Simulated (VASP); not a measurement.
Wanted: the native input for a VASP 6.6.1 run.

* Task: single point
* Functional: PBEsol
* Potentials or basis: VASP PAW PBE potentials, release 64 (Na_pv)
* Cutoff: 520 eV
* k mesh: 16 × 16 × 16
* Occupations: gaussian, width 0.15 eV
* Spin: no spin polarisation
* Dipole correction: no
* Further INCAR settings: ALGO = Normal; EDIFF = 1e-06; NBANDS = 10

The structure of Na lies in POSCAR:

```
Na
1.0
   -1.8325000000      1.8325000000      2.5685500000
    1.8325000000     -1.8325000000      2.5685500000
    1.8325000000      1.8325000000     -2.5685500000
Na
1
Direct
    0.0000000000      0.0000000000      0.0000000000
```

The input as run:

INCAR

```
PREC = Accurate
ENCUT = 520
EDIFF = 1E-6
ISMEAR = 0
SIGMA = 0.15
LREAL = F
LASPH = T
NELM = 100
ALGO = Normal
ISIF = 2
LWAVE = F
LCHARG = T
GGA = PS
LELF = T
LVHAR = T
NBANDS = 10
```

KPOINTS

```
Automatic mesh
0
Gamma
  16 16 16
```

Potentials or basis: VASP PAW PBE potentials, release 64 (Na_pv).

Launch:

```bash
$ cat potpaw_PBE.64/Na_pv/POTCAR > POTCAR
$ mpirun -np 1 vasp_std > vasp.out
```

It gave:

```yaml
Pressure: 0.4 GPa
Band_gap_on_the_k_mesh: zero (an odd number of electrons rules out a gap without spin polarisation)
```

Caveat: the PAW data sets were made with another functional, which shifts forces and pressure a little.

Wall time 94 s on 1 thread of AMD EPYC 7R43 64-Core Processor (Zen 3), on a shared host, peak memory 0.18 GiB.
